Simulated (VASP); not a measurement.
# Te2Mo in VASP: notebook

Runs on Te2Mo. Level: PBE+D3(BJ). Tasks: single point.

Everything below comes from runs of VASP 6.6.1. Logs are shortened: lines on timing, memory, paths and dates and some standing lists are left out, and cuts for length are marked.

**1. The cell of the first run**

The cell holds a slab with vacuum, 3 atoms: a = 3.505 Å, b = 3.505 Å, c = 32.000 Å, α = 90.00°, β = 90.00°, γ = 120.00°.

**2. Single point, PBE+D3(BJ)**

Input file INCAR:

```
SYSTEM = Te2Mo
ALGO = Normal
DIPOL = 0.5 0.5 0.500
EDIFF = 1E-6
ENCUT = 400
GGA = PE
GGA_COMPAT = .FALSE.
IDIPOL = 3
ISIF = 2
ISMEAR = 0
IVDW = 12
LASPH = .TRUE.
LCHARG = .FALSE.
LDIPOL = .TRUE.
LREAL = .FALSE.
LWAVE = .FALSE.
NBANDS = 20
NELM = 120
NELMDL = -8
PREC = Accurate
SIGMA = 0.02
```

Input file KPOINTS:

```
k-points
0
G
  9 9 1
  0 0 0
```

Input file POSCAR:

```
Te2Mo
1.0
    3.5050000000      0.0000000000      0.0000000000
   -1.7525000000      3.0354190403      0.0000000000
    0.0000000000      0.0000000000     32.0000000000
Mo Te
1 2
Direct
    0.0000000000      0.0000000000      0.5000000000
    0.3333333333      0.6666666667      0.5612031250
    0.3333333333      0.6666666667      0.4387968750
```

Potentials or basis: VASP PAW PBE potentials, release 64 (Mo_sv, Te).

Run with:

```console
$ cat potpaw_PBE.64/Mo_sv/POTCAR potpaw_PBE.64/Te/POTCAR > POTCAR
$ mpirun -np 1 vasp_std > vasp.out
```

OUTCAR:

```text
SYSTEM = Te2Mo
   EDIFF = 1E-6
   ENCUT = 400
   GGA = PE
   ISIF = 2
   ISMEAR = 0
   IVDW = 12
   LASPH = .TRUE.
   LREAL = .FALSE.
   NELM = 120
   NELMDL = -8
   PREC = Accurate
 IVDW          = 12

 ion  position               nearest neighbor table
   1  0.000  0.000  0.500-   2 2.82   3 2.82   2 2.82   3 2.82   2 2.82   3 2.82
   2  0.333  0.667  0.561-   1 2.82   1 2.82   1 2.82
   3  0.333  0.667  0.439-   1 2.82   1 2.82   1 2.82

  LATTYP: Found a hexagonal cell.
 ALAT       =     3.5050000000
 C/A-ratio  =     9.1298145506

  Lattice vectors:

 A1 = (   3.5050000000,   0.0000000000,   0.0000000000)
 A2 = (  -1.7525000000,   3.0354190403,   0.0000000000)
 A3 = (   0.0000000000,   0.0000000000,  32.0000000000)

Analysis of symmetry for initial positions (statically):
=====================================================================
 Subroutine PRICEL returns:
 Original cell was already a primitive cell.

 Routine SETGRP: Setting up the symmetry group for a
 hexagonal supercell.

 Subroutine GETGRP returns: Found 12 space group operations
 (whereof 12 operations were pure point group operations)
 out of a pool of 24 trial point group operations.

The static configuration has the point symmetry D_3h.

Analysis of symmetry for dynamics (positions and initial velocities):
=====================================================================
 Subroutine PRICEL returns:
 Original cell was already a primitive cell.

 Routine SETGRP: Setting up the symmetry group for a
 hexagonal supercell.

 Subroutine GETGRP returns: Found 12 space group operations
 (whereof 12 operations were pure point group operations)
 out of a pool of 24 trial point group operations.

The dynamic configuration has the point symmetry D_3h.

 Subroutine INISYM returns: Found 12 space group operations
 (whereof 12 operations are pure point group operations),
 and found     1 'primitive' translations

----------------------------------------------------------------------------------------

                                     Primitive cell

  volume of cell :     340.4526

  direct lattice vectors                    reciprocal lattice vectors
     3.505000000  0.000000000  0.000000000     0.285306705  0.164721903  0.000000000
    -1.752500000  3.035419040  0.000000000     0.000000000  0.329443806  0.000000000
     0.000000000  0.000000000 32.000000000     0.000000000  0.000000000  0.031250000

  length of vectors
     3.505000000  3.505000000 32.000000000     0.329443806  0.329443806  0.031250000

  position of ions in fractional coordinates (direct lattice)
     0.000000000  0.000000000  0.500000000
     0.333333333  0.666666667  0.561203125
     0.333333333  0.666666667  0.438796875

  ion indices of the primitive-cell ions
   primitive index   ion index
                 1           1
                 2           2
                 3           3

----------------------------------------------------------------------------------------

 KPOINTS: k-points

Automatic generation of k-mesh.
 Grid dimensions read from file:
 generate k-points for:    9    9    1

 Generating k-lattice:

  Cartesian coordinates                     Fractional coordinates (reciprocal lattice)
     0.031700745  0.018302434  0.000000000     0.111111111  0.000000000  0.000000000
     0.000000000  0.036604867  0.000000000     0.000000000  0.111111111  0.000000000
     0.000000000  0.000000000  0.031250000     0.000000000  0.000000000  1.000000000

  Length of vectors
     0.036604867  0.036604867  0.031250000

  Shift w.r.t. Gamma in fractional coordinates (k-lattice)
     0.000000000  0.000000000  0.000000000

 Subroutine IBZKPT returns following result:
 ===========================================

 Found     12 irreducible k-points:

 Following reciprocal coordinates:
            Coordinates               Weight
  0.000000  0.000000  0.000000      1.000000
  0.111111 -0.000000  0.000000      6.000000
  0.222222 -0.000000  0.000000      6.000000
  0.333333 -0.000000  0.000000      6.000000
  0.444444 -0.000000  0.000000      6.000000
  0.111111  0.111111  0.000000      6.000000
  0.222222  0.111111  0.000000     12.000000
  0.333333  0.111111  0.000000     12.000000
  0.444444  0.111111  0.000000      6.000000
  0.222222  0.222222  0.000000      6.000000
  0.333333  0.222222  0.000000     12.000000
  0.333333  0.333333  0.000000      2.000000
   k-points           NKPTS =     12   k-points in BZ     NKDIM =     12   number of bands    NBANDS=     20
   number of dos      NEDOS =    301   number of ions     NIONS =      3
   total plane-waves  NPLWV = 120960
   dimension x,y,z NGX =    24 NGY =   24 NGZ =  210
   dimension x,y,z NGXF=    48 NGYF=   48 NGZF=  420
   ions per type =               1   2
   NGX,Y,Z   is equivalent  to a cutoff of  11.38, 11.38, 10.91 a.u.
   NGXF,Y,Z  is equivalent  to a cutoff of  22.77, 22.77, 21.82 a.u.
 SYSTEM =  Te2Mo
   PREC   = accura    normal or accurate (medium, high low for compatibility)
   ISTART =      0    job   : 0-new  1-cont  2-samecut
   ICHARG =      2    charge: 1-file 2-atom 10-const
   ISPIN  =      1    spin polarized calculation?
   LNONCOLLINEAR =      F non collinear calculations
   LSORBIT =      F    spin-orbit coupling
   LASPH  =      T    aspherical Exc in radial PAW
   ENCUT  =  400.0 eV  29.40 Ry    5.42 a.u.   5.72  5.72 52.18*2*pi/ulx,y,z
   NELM   =    120;   NELMIN=  2; NELMDL= -8     # of ELM steps
   EDIFF  = 0.1E-05   stopping-criterion for ELM
   LREAL  =      F    real-space projection
   EDIFFG = 0.1E-04   stopping-criterion for IOM
   NSW    =      0    number of steps for IOM
   IBRION =     -1    ionic relax: 0-MD 1-quasi-New 2-CG
   NFREE  =      0    steps in history (QN), initial steepest desc. (CG)
   ISIF   =      2    stress and relaxation
   ISYM   =      2    0-nonsym 1-usesym 2-fastsym
   POTIM  = 0.5000    time-step for ionic-motion
   TEBEG  =    0.0;   TEEND  =   0.0 temperature during run
   PSTRESS=    0.0 pullay stress
   NELECT =      26.0000    total number of electrons
   NUPDOWN=      -1.0000    fix difference up-down
   EMIN   =  10.00;   EMAX   =-10.00  energy-range for DOS
   EFERMI =   0.00;   METHOD = LEGACY
   ISMEAR =     0;   SIGMA  =   0.02  broadening in eV -4-tet -1-fermi 0-gaus
   EFERMI_NEDOS =   21; number of points for ismear=-14 and -15
   IALGO  =     38    algorithm
   IMIX   =      4    mixing-type and parameters
     AMIX     =   0.40;   BMIX     =  1.00
     AMIX_MAG =   1.60;   BMIX_MAG =  1.00
  volume/ion in A,a.u.               =     113.48       765.83
  Fermi-wavevector in a.u.,A,eV,Ry     =   0.694566  1.312540  6.563755  0.482422
  Thomas-Fermi vector in A             =   1.777095
   LORBIT       =      0    0 simple, 1 ext, 2 COOP (PROOUT), +10 PAW based schemes
   GGA     = PE    functional components
   LHFCALC =     F    Hartree Fock is set to
   AEXX    =    0.0000 exact exchange contribution
   IVDW    =    12    specifies the selected vdW correction
   LEPSILON=     F    determine dielectric tensor
   LRPA    =     F    only Hartree local field effects (RPA)
 non-spin polarized calculation
 Gauss-broadening in eV      SIGMA  =   0.02
  energy-cutoff  :      400.00
  volume of cell :      340.45
 maximum number of plane-waves:      6213
 NGX is ok and might be reduce to    24
   NGX = 11   NGY = 11   NGZ =105

 dipolmoment           0.000000      0.000000      0.000000 electrons x Angstroem

 number of electron      26.0000010 magnetization

 dipolmoment           0.000000      0.000000     -0.000000 electrons x Angstroem

 Free energy of the ion-electron system (eV)
  ---------------------------------------------------
  ext. energy  EPLUGINS =         0.00000000
  ---------------------------------------------------
  free energy    TOTEN  =       -17.80709344 eV

  energy without entropy =      -17.80709344  energy(sigma->0) =      -17.80709344

 E-fermi :  -1.6796     XC(G=0):  -2.7317

 val. band max:       -1.8261253749   @ k =   0.3333   0.3333   0.0000
 cond. band min:      -0.8739546286   @ k =   0.2222   0.1111   0.0000
 fundamental gap:      0.9521707463
 Fermi energy:        -1.6795696413

 k-point     1 :       0.0000    0.0000    0.0000
  band No.  band energies     occupation
      1     -62.6397      2.00000
      2     -36.8009      2.00000
      3     -36.6186      2.00000
      4     -36.6186      2.00000
      5     -14.3428      2.00000
      6     -13.7079      2.00000
[... 12 lines left out ...]
     19       2.3482      0.00000
     20       2.8323      0.00000

 k-point     2 :       0.1111   -0.0000    0.0000
  band No.  band energies     occupation
      1     -62.6386      2.00000
      2     -36.7981      2.00000
      3     -36.6331      2.00000
      4     -36.6221      2.00000
      5     -14.1712      2.00000
      6     -13.5740      2.00000
[... 12 lines left out ...]
     19       2.5624      0.00000
     20       3.0376      0.00000

 k-point     3 :       0.2222   -0.0000    0.0000
  band No.  band energies     occupation
      1     -62.6358      2.00000
      2     -36.7911      2.00000
      3     -36.6692      2.00000
      4     -36.6309      2.00000
      5     -13.6833      2.00000
      6     -13.1949      2.00000
[... 12 lines left out ...]
     19       3.1656      0.00000
     20       3.6313      0.00000

 k-point     4 :       0.3333   -0.0000    0.0000
  band No.  band energies     occupation
      1     -62.6327      2.00000
      2     -36.7831      2.00000
      3     -36.7100      2.00000
      4     -36.6407      2.00000
      5     -12.9841      2.00000
      6     -12.6621      2.00000
[... 12 lines left out ...]
     19       3.7026      0.00000
     20       3.9803      0.00000

 k-point     5 :       0.4444   -0.0000    0.0000
  band No.  band energies     occupation
      1     -62.6306      2.00000
      2     -36.7779      2.00000
      3     -36.7365      2.00000
      4     -36.6472      2.00000
      5     -12.3686      2.00000
      6     -12.2145      2.00000
[... 12 lines left out ...]
     19       3.9003      0.00000
     20       4.1522      0.00000

 k-point     6 :       0.1111    0.1111    0.0000
  band No.  band energies     occupation
      1     -62.6366      2.00000
      2     -36.7933      2.00000
      3     -36.6571      2.00000
      4     -36.6295      2.00000
      5     -13.8409      2.00000
      6     -13.3168      2.00000
[... 12 lines left out ...]
     19       2.9769      0.00000
     20       3.4378      0.00000

 k-point     7 :       0.2222    0.1111    0.0000
  band No.  band energies     occupation
      1     -62.6337      2.00000
      2     -36.7857      2.00000
      3     -36.6926      2.00000
      4     -36.6416      2.00000
      5     -13.2406      2.00000
      6     -12.8542      2.00000
[... 12 lines left out ...]
     19       3.7380      0.00000
     20       4.2203      0.00000

 k-point     8 :       0.3333    0.1111    0.0000
  band No.  band energies     occupation
      1     -62.6311      2.00000
      2     -36.7791      2.00000
      3     -36.7234      2.00000
      4     -36.6526      2.00000
      5     -12.5505      2.00000
      6     -12.3385      2.00000
[... 12 lines left out ...]
     19       4.1656      0.00000
     20       4.4303      0.00000

 k-point     9 :       0.4444    0.1111    0.0000
  band No.  band energies     occupation
      1     -62.6301      2.00000
      2     -36.7764      2.00000
      3     -36.7356      2.00000
      4     -36.6569      2.00000
      5     -12.1992      2.00000
      6     -12.0878      2.00000
[... 12 lines left out ...]
     19       4.4533      0.00000
     20       4.8337      0.00000

 k-point    10 :       0.2222    0.2222    0.0000
  band No.  band energies     occupation
      1     -62.6313      2.00000
      2     -36.7796      2.00000
      3     -36.7124      2.00000
      4     -36.6606      2.00000
      5     -12.6274      2.00000
      6     -12.3897      2.00000
[... 12 lines left out ...]
     19       4.1286      0.00000
     20       4.5056      0.00000

 k-point    11 :       0.3333    0.2222    0.0000
  band No.  band energies     occupation
      1     -62.6297      2.00000
      2     -36.7755      2.00000
      3     -36.7219      2.00000
      4     -36.6763      2.00000
      5     -12.1203      2.00000
      6     -12.0166      2.00000
[... 12 lines left out ...]
     19       4.2278      0.00000
     20       4.7869      0.00000

 k-point    12 :       0.3333    0.3333    0.0000
  band No.  band energies     occupation
      1     -62.6292      2.00000
      2     -36.7742      2.00000
      3     -36.7086      2.00000
      4     -36.6985      2.00000
      5     -11.9363      2.00000
      6     -11.8776      2.00000
[... 12 lines left out ...]
     19       3.1778      0.00000
     20       5.0499      0.00000

------------------------ aborting loop because EDIFF is reached ----------------------------------------

 vacuum level on the upper side and lower side of the slab       (xc-potential included)        -0.008        -0.008

 Edisp (eV)   -1.16181

 E8    (eV) :    -0.5639

  FORCE on cell =-STRESS in cart. coord.  units (eV):
  Direction    XX          YY          ZZ          XY          YZ          ZX
  --------------------------------------------------------------------------------------
  -------------------------------------------------------------------------------------
  Total      -2.22747    -2.22747    -6.33823     0.00000     0.00000     0.00000
  in kB     -10.48253   -10.48253   -29.82783     0.00000     0.00000     0.00000
  external pressure =      -16.93 kB  Pullay stress =        0.00 kB

 VOLUME and BASIS-vectors are now :
 -----------------------------------------------------------------------------
  energy-cutoff  :      400.00
  volume of cell :      340.45
      direct lattice vectors                 reciprocal lattice vectors
     3.505000000  0.000000000  0.000000000     0.285306705  0.164721903  0.000000000
    -1.752500000  3.035419040  0.000000000     0.000000000  0.329443806  0.000000000
     0.000000000  0.000000000 32.000000000     0.000000000  0.000000000  0.031250000

 POSITION                                       TOTAL-FORCE (eV/Angst)
 -----------------------------------------------------------------------------------
      0.00000      0.00000     16.00000        -0.000000      0.000000      0.000000
     -0.00000      2.02361     17.95850         0.000000      0.000000     -1.590083
     -0.00000      2.02361     14.04150         0.000000     -0.000000      1.590083
 -----------------------------------------------------------------------------------
    total drift:                                0.000000     -0.000000     -0.000000

  FREE ENERGIE OF THE ION-ELECTRON SYSTEM (eV)
  ---------------------------------------------------
  free  energy   TOTEN  =       -18.9688994106 eV

  energy  without entropy=      -18.9688994106  energy(sigma->0) =      -18.96889941

 vacuum level on the upper side and lower side of the slab         2.795         2.795
```

It took 3.6 min on 1 thread of Intel Xeon 8259CL, shared host; peak memory 0.35 GiB.

Results:

```yaml
Free_energy: -18.9689 eV
Largest_force: 1.590 eV/Å
Band_gap_on_the_k_mesh: 0.95 eV (least direct gap 1.28 eV)
Dispersion_energy_per_atom: -0.387 eV
```

Forces on the atoms (eV/Å):
```
Mo   0.000  0.000  0.000
Te   0.000  0.000 -1.590
Te   0.000  0.000  1.590
```

Caveat: spin-orbit coupling is left out, which moves the levels of the heavy elements.

**3. Single point, PBE+D3(BJ)**

Input file INCAR:

```
  PREC = Accurate
  ENCUT = 400
  EDIFF = 1E-6
  ISMEAR = 0
  SIGMA = 0.02
  LREAL = F
  LASPH = T
  NELM = 120
  ALGO = Normal
  ISIF = 2
  LWAVE = F
  LCHARG = T
  LDIPOL = T
  IDIPOL = 3
  DIPOL = 0.5 0.5 0.500
  GGA = PE
  IVDW = 12
  LELF = T
  LVHAR = T
  LVACPOTAV = T
  NBANDS = 20
  GGA_COMPAT = F
  NELMDL = -8
```

Input file KPOINTS:

```
Automatic mesh
0
Gamma
  9 9 1
```

Input file POSCAR:

```
Te2Mo
1.0
    3.5050000000      0.0000000000      0.0000000000
   -1.7525000000      3.0354190403      0.0000000000
    0.0000000000      0.0000000000     32.0000000000
Mo Te
1 2
Direct
    0.0000000000      0.0000000000      0.5000000000
    0.3333333333      0.6666666667      0.5538125000
    0.3333333333      0.6666666667      0.4461875000
```

Potentials or basis: VASP PAW PBE potentials, release 64 (Mo_sv, Te).

Run with:

```console
$ cat potpaw_PBE.64/Mo_sv/POTCAR potpaw_PBE.64/Te/POTCAR > POTCAR
$ mpirun -np 1 vasp_std > vasp.out
```

It took 3.7 min on 1 thread of Intel Xeon 8259CL, shared host; peak memory 0.35 GiB.

It converged, with:

| Quantity | Value |
| --- | --- |
| Free energy | -19.0718 eV |
| Largest force | 1.496 eV/Å |
| Band gap on the k mesh | 1.07 eV |
| Dispersion energy per atom | -0.409 eV |
| Ionisation potential of the upper face | 5.06 eV |

Forces on the atoms (eV/Å):
```
Mo   0.000  0.000  0.000
Te   0.000  0.000  1.496
Te   0.000  0.000 -1.496
```

Levels at points of the mesh, in eV from the valence-band top:
```tsv
k point	band 11	band 12	band 13	band 14	band 15	band 16
(0.00, 0.00, 0.00)	-0.99	-0.99	-0.28	3.38	3.38	3.79
```

Caveat: spin-orbit coupling is left out, which moves the levels of the heavy elements.

**4. Single point, PBE+D3(BJ)**

Input file INCAR:

```
SYSTEM = Te2Mo
ALGO     = Normal         ! electronic algorithm
DIPOL    = 0.5 0.5 0.500
EDIFF    = 1E-6           ! SCF threshold, eV
ENCUT    = 400            ! plane-wave cutoff, eV
GGA      = PE             ! functional
GGA_COMPAT= .FALSE.      
IDIPOL   = 3            
ISIF     = 2              ! what is computed and relaxed
ISMEAR   = 0              ! smearing method
IVDW     = 12             ! dispersion correction
LASPH    = .TRUE.         ! aspherical terms in the spheres
LCHARG   = .FALSE.        ! write CHGCAR
LDIPOL   = .TRUE.       
LREAL    = .FALSE.        ! projectors in reciprocal space
LWAVE    = .FALSE.        ! write WAVECAR
NBANDS   = 20             ! bands
NELM     = 120            ! most SCF steps
NELMDL   = -8           
PREC     = Accurate       ! precision mode
SIGMA    = 0.02           ! smearing width, eV
```

Input file KPOINTS:

```
k-points
0
G
  9 9 1
  0 0 0
```

Input file POSCAR:

```
Te2Mo
1.0
    3.5050000000      0.0000000000      0.0000000000
   -1.7525000000      3.0354190403      0.0000000000
    0.0000000000      0.0000000000     32.0000000000
Mo Te
1 2
Direct
    0.0000000000      0.0000000000      0.5000000000
    0.3333333333      0.6666666667      0.5567656250
    0.3333333333      0.6666666667      0.4432343750
```

Run with:

```console
$ cat potpaw_PBE.64/Mo_sv/POTCAR potpaw_PBE.64/Te/POTCAR > POTCAR
$ mpirun -np 1 vasp_std > vasp.out
```

Run time: 3.4 min. Hardware: 1 thread of Intel Xeon 8259CL, shared host; peak memory 0.35 GiB.

Results (log left out):

```
Free energy                : -19.2086 eV
Largest force              : 0.015 eV/Å
Band gap on the k mesh     : 1.19 eV
Dispersion energy per atom : -0.400 eV
```

Forces on the atoms (eV/Å):
```
Mo   0.000  0.000  0.000
Te   0.000  0.000  0.015
Te   0.000  0.000 -0.015
```

Levels at points of the mesh, in eV from the valence-band top:
```csv
k point,band 10,band 11,band 12,band 13,band 14,band 15,band 16,band 17
"(0.00, 0.00, 0.00)",-1.60,-0.82,-0.82,-0.57,3.20,3.20,3.48,3.48
```

Caveat: spin-orbit coupling is left out, which moves the levels of the heavy elements.

**5. Overview**

```csv
cell,gap on the mesh (eV),largest force (eV/Å)
"as given, atomic positions A",0.95,1.59
"as given, atomic positions B",1.07,1.50
"as given, atomic positions C",1.19,0.02
```

Alike in all rows: task single point; level PBE+D3(BJ); potentials or basis VASP PAW PBE potentials, release 64 (Mo_sv, Te); no spin polarisation; k mesh 9 × 9 × 1; cutoff (eV) 400; smearing gaussian 0.02 eV.

Caveats: spin-orbit coupling is left out, which moves the levels of the heavy elements.

Total energies depend on the potentials used, so only differences within one code and one set of settings carry meaning.
